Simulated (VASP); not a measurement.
# Ba (Im-3m) in VASP: further runs, part 2 of 2

VASP 6.6.1. Earlier steps stand in the parts before.

### Step 5. Single point, PBE (64.88 Å³/atom)

This run uses another cell than the first one, of 64.88 Å³/atom.

File INCAR:

```
SYSTEM = Ba
PREC     = Accurate       ! precision mode
ENCUT    = 500            ! plane-wave cutoff, eV
EDIFF    = 1E-6           ! SCF threshold, eV
ISMEAR   = 0              ! smearing method
SIGMA    = 0.1            ! smearing width, eV
LREAL    = .FALSE.        ! projectors in reciprocal space
LASPH    = .TRUE.         ! aspherical terms in the spheres
NELM     = 120            ! most SCF steps
ALGO     = Normal         ! electronic algorithm
ISIF     = 2              ! what is computed and relaxed
LWAVE    = .FALSE.        ! write WAVECAR
LCHARG   = .FALSE.        ! write CHGCAR
GGA      = PE             ! functional
NBANDS   = 11             ! bands
GGA_COMPAT= .FALSE.
```

File KPOINTS:

```
Automatic mesh
0
G
  12 12 12
  0 0 0
```

File POSCAR:

```
Ba
1.0
   -2.5313184457      2.5313184457      2.5313184457
    2.5313184457     -2.5313184457      2.5313184457
    2.5313184457      2.5313184457     -2.5313184457
Ba
1
Direct
    0.0000000000      0.0000000000      0.0000000000
```

Potentials or basis: VASP PAW PBE potentials, release 64 (Ba_sv).

On the command line:

```
> cat potpaw_PBE.64/Ba_sv/POTCAR > POTCAR
> mpirun -np 1 vasp_std > vasp.out
```

OUTCAR:

```text
SYSTEM = Ba
   PREC = Accurate
   ENCUT = 500
   EDIFF = 1E-6
   ISMEAR = 0
   LREAL = .FALSE.
   LASPH = .TRUE.
   NELM = 120
   ISIF = 2
   GGA = PE

 ion  position               nearest neighbor table
   1  0.000  0.000  0.000-

  LATTYP: Found a body centered cubic cell.
 ALAT       =     5.0626368914

  Lattice vectors:

 A1 = (  -2.5313184457,   2.5313184457,   2.5313184457)
 A2 = (   2.5313184457,  -2.5313184457,   2.5313184457)
 A3 = (   2.5313184457,   2.5313184457,  -2.5313184457)

Analysis of symmetry for initial positions (statically):
=====================================================================
 Subroutine PRICEL returns:
 Original cell was already a primitive cell.

 Routine SETGRP: Setting up the symmetry group for a
 body centered cubic supercell.

 Subroutine GETGRP returns: Found 48 space group operations
 (whereof 48 operations were pure point group operations)
 out of a pool of 48 trial point group operations.

The static configuration has the point symmetry O_h .

Analysis of symmetry for dynamics (positions and initial velocities):
=====================================================================
 Subroutine PRICEL returns:
 Original cell was already a primitive cell.

 Routine SETGRP: Setting up the symmetry group for a
 body centered cubic supercell.

 Subroutine GETGRP returns: Found 48 space group operations
 (whereof 48 operations were pure point group operations)
 out of a pool of 48 trial point group operations.

The dynamic configuration has the point symmetry O_h .

 Subroutine INISYM returns: Found 48 space group operations
 (whereof 48 operations are pure point group operations),
 and found     1 'primitive' translations

----------------------------------------------------------------------------------------

                                     Primitive cell

  volume of cell :      64.8784

  direct lattice vectors                    reciprocal lattice vectors
    -2.531318446  2.531318446  2.531318446     0.000000000  0.197525523  0.197525523
     2.531318446 -2.531318446  2.531318446     0.197525523  0.000000000  0.197525523
     2.531318446  2.531318446 -2.531318446     0.197525523  0.197525523  0.000000000

  length of vectors
     4.384372158  4.384372158  4.384372158     0.279343274  0.279343274  0.279343274

  position of ions in fractional coordinates (direct lattice)
     0.000000000  0.000000000  0.000000000

  ion indices of the primitive-cell ions
   primitive index   ion index
                 1           1

----------------------------------------------------------------------------------------

 KPOINTS: Automatic mesh

Automatic generation of k-mesh.
 Grid dimensions read from file:
 generate k-points for:   12   12   12

 Generating k-lattice:

  Cartesian coordinates                     Fractional coordinates (reciprocal lattice)
     0.000000000  0.016460460  0.016460460     0.083333333  0.000000000  0.000000000
     0.016460460  0.000000000  0.016460460     0.000000000  0.083333333  0.000000000
     0.016460460  0.016460460  0.000000000     0.000000000  0.000000000  0.083333333

  Length of vectors
     0.023278606  0.023278606  0.023278606

  Shift w.r.t. Gamma in fractional coordinates (k-lattice)
     0.000000000  0.000000000  0.000000000

 Subroutine IBZKPT returns following result:
 ===========================================

 Found     72 irreducible k-points:

 Following reciprocal coordinates:
            Coordinates               Weight
  0.000000  0.000000  0.000000      1.000000
  0.083333  0.000000  0.000000     12.000000
  0.166667  0.000000  0.000000     12.000000
  0.250000  0.000000  0.000000     12.000000
  0.333333  0.000000  0.000000     12.000000
  0.416667  0.000000  0.000000     12.000000
[... 16 lines left out ...]
  0.333333  0.083333  0.083333     24.000000
  0.416667  0.083333  0.083333     12.000000
 [... further k-points ...]
   k-points           NKPTS =     72   k-points in BZ     NKDIM =     72   number of bands    NBANDS=     11
   number of dos      NEDOS =    301   number of ions     NIONS =      1
   total plane-waves  NPLWV =  32768
   dimension x,y,z NGX =    32 NGY =   32 NGZ =   32
   dimension x,y,z NGXF=    64 NGYF=   64 NGZF=   64
   ions per type =               1
   NGX,Y,Z   is equivalent  to a cutoff of  12.13, 12.13, 12.13 a.u.
   NGXF,Y,Z  is equivalent  to a cutoff of  24.27, 24.27, 24.27 a.u.
 SYSTEM =  Ba
   PREC   = accura    normal or accurate (medium, high low for compatibility)
   ISTART =      0    job   : 0-new  1-cont  2-samecut
   ICHARG =      2    charge: 1-file 2-atom 10-const
   ISPIN  =      1    spin polarized calculation?
   LNONCOLLINEAR =      F non collinear calculations
   LSORBIT =      F    spin-orbit coupling
   LASPH  =      T    aspherical Exc in radial PAW
   ENCUT  =  500.0 eV  36.75 Ry    6.06 a.u.   7.99  7.99  7.99*2*pi/ulx,y,z
   NELM   =    120;   NELMIN=  2; NELMDL= -5     # of ELM steps
   EDIFF  = 0.1E-05   stopping-criterion for ELM
   LREAL  =      F    real-space projection
   EDIFFG = 0.1E-04   stopping-criterion for IOM
   NSW    =      0    number of steps for IOM
   IBRION =     -1    ionic relax: 0-MD 1-quasi-New 2-CG
   NFREE  =      0    steps in history (QN), initial steepest desc. (CG)
   ISIF   =      2    stress and relaxation
   ISYM   =      2    0-nonsym 1-usesym 2-fastsym
   POTIM  = 0.5000    time-step for ionic-motion
   TEBEG  =    0.0;   TEEND  =   0.0 temperature during run
   PSTRESS=    0.0 pullay stress
   NELECT =      10.0000    total number of electrons
   NUPDOWN=      -1.0000    fix difference up-down
   EMIN   =  10.00;   EMAX   =-10.00  energy-range for DOS
   EFERMI =   0.00;   METHOD = LEGACY
   ISMEAR =     0;   SIGMA  =   0.10  broadening in eV -4-tet -1-fermi 0-gaus
   EFERMI_NEDOS =   21; number of points for ismear=-14 and -15
   IALGO  =     38    algorithm
   IMIX   =      4    mixing-type and parameters
     AMIX     =   0.40;   BMIX     =  1.00
     AMIX_MAG =   1.60;   BMIX_MAG =  1.00
  volume/ion in A,a.u.               =      64.88       437.82
  Fermi-wavevector in a.u.,A,eV,Ry     =   0.877758  1.658722 10.482729  0.770459
  Thomas-Fermi vector in A             =   1.997751
   LORBIT       =      0    0 simple, 1 ext, 2 COOP (PROOUT), +10 PAW based schemes
   GGA     = PE    functional components
   LHFCALC =     F    Hartree Fock is set to
   AEXX    =    0.0000 exact exchange contribution
   IVDW    =     0    specifies the selected vdW correction
   LEPSILON=     F    determine dielectric tensor
   LRPA    =     F    only Hartree local field effects (RPA)
 non-spin polarized calculation
 Gauss-broadening in eV      SIGMA  =   0.10
  energy-cutoff  :      500.00
  volume of cell :       64.88
 maximum number of plane-waves:      1686
   NGX = 15   NGY = 15   NGZ = 15

 number of electron      10.0000002 magnetization

 Free energy of the ion-electron system (eV)
  ---------------------------------------------------
  ext. energy  EPLUGINS =         0.00000000
  ---------------------------------------------------
  free energy    TOTEN  =        -1.91028825 eV

  energy without entropy =       -1.90413911  energy(sigma->0) =       -1.90721368

 E-fermi :   1.5465     XC(G=0):  -7.3161

 val. band max:        1.5392182850   @ k =  -0.4167   0.5000   0.2500
 cond. band min:       1.5822390377   @ k =  -0.4167  -0.4167   0.1667
 fundamental gap:      0.0430207528
 Fermi energy:         1.5465295833

 k-point     1 :       0.0000    0.0000    0.0000
  band No.  band energies     occupation
      1     -27.3855      2.00000
      2     -12.3504      2.00000
      3     -12.3504      2.00000
      4     -12.3504      2.00000
      5      -1.1847      2.00000
      6       3.3474      0.00000
      7       3.3474      0.00000
      8       3.3474      0.00000
      9       4.7100      0.00000
     10       4.7100      0.00000
     11       8.3999      0.00000

 k-point     2 :       0.0833    0.0000    0.0000
  band No.  band energies     occupation
      1     -27.3830      2.00000
      2     -12.3803      2.00000
      3     -12.3597      2.00000
      4     -12.3506      2.00000
      5      -1.0590      2.00000
      6       3.2442      0.00000
      7       3.2920      0.00000
      8       3.4752      0.00000
      9       4.5448      0.00000
     10       4.7023      0.00000
     11       8.5421      0.00000
[... 295 lines left out ...]
 k-point    24 :       0.4167    0.0833    0.0833
  band No.  band energies     occupation
      1     -27.3469      2.00000
      2     -12.7402      2.00000
      3     -12.5042      2.00000
      4     -12.3805      2.00000
      5       0.9406      2.00000
      6       2.1540      0.00000
      7       2.5603      0.00000
      8       4.7910      0.00000
      9       5.2568      0.00000
     10       6.8810      0.00000
     11       7.0170      0.00000

 [... further k-points ...]
[... 5 lines left out ...]
  --------------------------------------------------------------------------------------
  -------------------------------------------------------------------------------------
  Total       -0.0666718     -0.0666718     -0.0666718     -0.0000000     -0.0000000      0.0000000
  in kB       -1.6464644     -1.6464644     -1.6464644     -0.0000000     -0.0000000      0.0000000
  external PRESSURE =      -1.6464644 kB  Pullay stress =       0.0000000 kB

 VOLUME and BASIS-vectors are now :
 -----------------------------------------------------------------------------
  energy-cutoff  :      500.00
  volume of cell :       64.88
      direct lattice vectors                 reciprocal lattice vectors
    -2.531318446  2.531318446  2.531318446     0.000000000  0.197525523  0.197525523
     2.531318446 -2.531318446  2.531318446     0.197525523  0.000000000  0.197525523
     2.531318446  2.531318446 -2.531318446     0.197525523  0.197525523  0.000000000

 POSITION                                       TOTAL-FORCE (eV/Angst)
 -----------------------------------------------------------------------------------
      0.00000      0.00000      0.00000        -0.000000     -0.000000     -0.000000
 -----------------------------------------------------------------------------------
    total drift:                                0.000000      0.000000     -0.000000

  FREE ENERGIE OF THE ION-ELECTRON SYSTEM (eV)
  ---------------------------------------------------
  free  energy   TOTEN  =        -1.9102882455 eV

  energy  without entropy=       -1.9041391135  energy(sigma->0) =       -1.90721368
```

Wall time 27 s (1 thread of Intel Xeon 8481C, shared host); peak memory 0.2 GiB.

What came out:

```
Free energy            : -1.9103 eV
Pressure               : -0.2 GPa
Band gap on the k mesh : zero (bands 5 and 6 overlap by 1.00 eV)
```

Levels at points of the mesh, in eV from the Fermi level:
| k point | band 2 | band 3 | band 4 | band 5 | band 6 | band 7 | band 8 | band 9 |
| --- | --- | --- | --- | --- | --- | --- | --- | --- |
| (0.00, 0.00, 0.00) | -13.90 | -13.90 | -13.90 | -2.73 | 1.80 | 1.80 | 1.80 | 3.16 |
| (0.50, 0.00, 0.00) | -14.31 | -14.03 | -13.90 | -0.87 | 0.70 | 1.17 | 3.12 | 3.69 |
| (0.50, 0.50, 0.50) | -14.19 | -14.19 | -14.19 | -0.50 | -0.50 | 4.22 | 4.22 | 4.22 |

Caveat: spin-orbit coupling is left out, which moves the levels of the heavy elements.

### Step 6. Single point, PBE (66.77 Å³/atom)

This run uses another cell than the first one, of 66.77 Å³/atom.

File INCAR:

```
PREC     = Accurate       # precision mode
ENCUT    = 500            # plane-wave cutoff, eV
EDIFF    = 1E-6           # SCF threshold, eV
ISMEAR   = 0              # smearing method
SIGMA    = 0.1            # smearing width, eV
LREAL    = False          # projectors in reciprocal space
LASPH    = True           # aspherical terms in the spheres
NELM     = 120            # most SCF steps
ALGO     = Normal         # electronic algorithm
ISIF     = 2              # what is computed and relaxed
LWAVE    = False          # write WAVECAR
LCHARG   = False          # write CHGCAR
GGA      = PE             # functional
NBANDS   = 11             # bands
GGA_COMPAT= False
```

File KPOINTS:

```
regular mesh
0
Gamma
  12 12 12
```

File POSCAR:

```
Ba
1.0
   -2.5556595394      2.5556595394      2.5556595394
    2.5556595394     -2.5556595394      2.5556595394
    2.5556595394      2.5556595394     -2.5556595394
Ba
1
Direct
    0.0000000000      0.0000000000      0.0000000000
```

Potentials or basis: VASP PAW PBE potentials, release 64 (Ba_sv).

On the command line:

```
> cat potpaw_PBE.64/Ba_sv/POTCAR > POTCAR
> mpirun -np 1 vasp_std > vasp.out
```

Wall time 28 s (1 thread of Intel Xeon 8481C, shared host); peak memory 0.2 GiB.

It converged, with:

```yaml
Free_energy: -1.9070 eV
Pressure: -0.4 GPa
Band_gap_on_the_k_mesh: zero (bands 5 and 6 overlap by 0.94 eV)
```

Levels at points of the mesh, in eV from the Fermi level:
```csv
k point,band 2,band 3,band 4,band 5,band 6,band 7,band 8,band 9
"(0.00, 0.00, 0.00)",-13.96,-13.96,-13.96,-2.71,1.77,1.77,1.77,3.09
"(0.50, 0.00, 0.00)",-14.34,-14.09,-13.96,-0.85,0.70,1.09,3.04,3.59
"(0.50, 0.50, 0.50)",-14.23,-14.23,-14.23,-0.46,-0.46,4.09,4.09,4.09
```

Caveat: spin-orbit coupling is left out, which moves the levels of the heavy elements.

### Step 7. Summary

```tsv
cell	gap on the mesh (eV)	pressure (GPa)
a = 4.482 Å, angles 109.5°, 1 atom	none	-0.7
a = 4.298 Å, angles 109.5°, 1 atom	none	0.4
a = 4.207 Å, angles 109.5°, 1 atom	none	1.1
a = 4.384 Å, angles 109.5°, 1 atom	none	-0.2
a = 4.427 Å, angles 109.5°, 1 atom	none	-0.4
```

Alike in all rows: task single point; level PBE; potentials or basis VASP PAW PBE potentials, release 64 (Ba_sv); no spin polarisation; k mesh 12 × 12 × 12; cutoff (eV) 500; smearing gaussian 0.1 eV.

Caveats: spin-orbit coupling is left out, which moves the levels of the heavy elements.

Total energies depend on the potentials used, so only differences within one code and one set of settings carry meaning.

The gap in the log of VASP goes by the Fermi energy; the results here count the filled bands.